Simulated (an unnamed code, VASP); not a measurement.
**One calculation of In3Se, two programs**

The input INCAR:

```
SYSTEM = In3Se
PREC = Accurate
ENCUT = 520
EDIFF = 1E-6
ISMEAR = 0
SIGMA = 0.15
LREAL = .FALSE.
LASPH = .TRUE.
NELM = 80
ALGO = Normal
ISIF = 2
LWAVE = .FALSE.
LCHARG = .TRUE.
GGA = PE
IVDW = 12
LELF = .TRUE.
LVHAR = .TRUE.
NBANDS = 30
```

Contents of KPOINTS:

```
Automatic mesh
0
G
  12 12 12
  0 0 0
```

File POSCAR:

```
In3Se
1.0
    4.1882338380      0.0000000000      0.0000000000
    0.0000000000      4.1882338380      0.0000000000
    0.0000000000      0.0000000000      5.9221626469
In Se
3 1
Direct
    0.0000000000      0.5000000000      0.5000000000
    0.5000000000      0.0000000000      0.5000000000
    0.5000000000      0.5000000000      0.0000000000
    0.0000000000      0.0000000000      0.0000000000
```

Input for the unnamed code:

```yaml
crystal:
  lattice:
    - [4.1882338289, 0.0, 0.0]
    - [0.0, 4.1882338289, 0.0]
    - [0.0, 0.0, 5.9221626341]
  atoms:
    - { symbol: In, position: [0.0, 0.5, 0.5] }
    - { symbol: In, position: [0.5, 0.0, 0.5] }
    - { symbol: In, position: [0.5, 0.5, 0.0] }
    - { symbol: Se, position: [0.0, 0.0, 0.0] }
basis:
  ecutwfc: 420
kpoints:
  mp_grid: { grid: [12, 12, 12] }
hamiltonian:
  xc: pbe
  dispersion: d3bj
scf:
  occupations: { method: gaussian, width: 0.15 }
output:
  forces: true
  stress: true
  eigenvalues: true
```

Alike in both runs: task single point; functional PBE; dispersion D3(BJ); k mesh 12 × 12 × 12; occupations gaussian, width 0.15 eV; no spin polarisation.

|  | VASP | unnamed code |
| --- | --- | --- |
| version | VASP 6.6.1 | unnamed code |
| potentials or method | VASP PAW PBE potentials, release 64 (In_d, Se) | scalar-relativistic, plane waves, PAW |
| plane-wave cutoff (eV) | 520 | 420 |
| valence electrons in the cell | 45 | 55 |

|  | VASP | unnamed code | unnamed code less VASP |
| --- | --- | --- | --- |
| gap on the k mesh at the Fermi level (eV) | none | none | - |
| pressure (GPa) | 0.7 | 0.7 | +0.01 |
| traceless stress, the component that is largest in VASP (GPa) | -2.71 | -2.71 | +0.006 |

A gap of «none» marks a metal or a gap that the smearing closes. VASP's potentials hold 45 valence electrons a cell and the unnamed code's 55, so a difference there can come from the potentials and not from the codes.

Run times:

- unnamed code: 38 s of wall time on 1 thread of an Arm Neoverse V1, started by `dft run input.yaml --threads 1 --pin off --max-ram 2560MiB --backend cpu --events-out ev --progress --plain --runs-dir out`.

Each time is that of a single run on a shared host, so it is rough. A run may also have computed things that aren't shown. The unnamed code was a development build. These times show the scale of the cost.
